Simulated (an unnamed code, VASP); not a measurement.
## Two plane-wave programs on MgO

```xyz
2
Lattice="2.9380 0.0000 0.0000 -1.4690 2.5444 0.0000 0.0000 0.0000 2.6797" Properties=species:S:1:pos:R:3 pbc="T T T"
Mg    0.0000    0.0000    0.0000
O     0.0000    1.6963    1.3398
```

Alike in both runs: task single point; functional PBE; k mesh 6 × 6 × 6; no spin polarisation; Hubbard terms O p U = 6.8 eV.

|  | VASP | unnamed code |
| --- | --- | --- |
| version | VASP 6.6.1 | unnamed code |
| potentials or method | VASP PAW PBE potentials, release 64 (Mg_sv, O) | scalar-relativistic, plane waves, PAW |
| plane-wave cutoff (eV) | 840 | 531 |
| occupations | gaussian, width 0.01 eV | fixed |
| valence electrons in the cell | 16 | 16 |

The unnamed code gave:

* gap on the k mesh at the Fermi level (eV): 5.41
* least direct gap on the mesh (eV): 5.83
* pressure (GPa): -7.0
* traceless stress, the component that is largest in VASP (GPa): -1.62

What did VASP give for the same quantities?

gap on the k mesh at the Fermi level (eV): 3.35; least direct gap on the mesh (eV): 3.74; pressure (GPa): -3.1; traceless stress, the component that is largest in VASP (GPa): -0.52.

The programs project onto different local orbitals, so the same U acts differently, and such runs can settle in different states.

How long it took:

|  | VASP | unnamed code |
| --- | --- | --- |
| wall time | not given | 5.2 s |
| run on | 1 core | 1 thread |
| processor | AMD EPYC 7R43 (Zen 3) | not recorded |
| launch command | `mpirun -np 1 vasp_std > vasp.out` | `dft run input.yaml --threads 1 --pin off --max-ram 1331MiB --backend cpu --events-out ev --progress --plain --runs-dir out` |

Each time is that of a single run on a shared host, so it is rough. A run may also have computed things that aren't shown. The unnamed code was a development build.
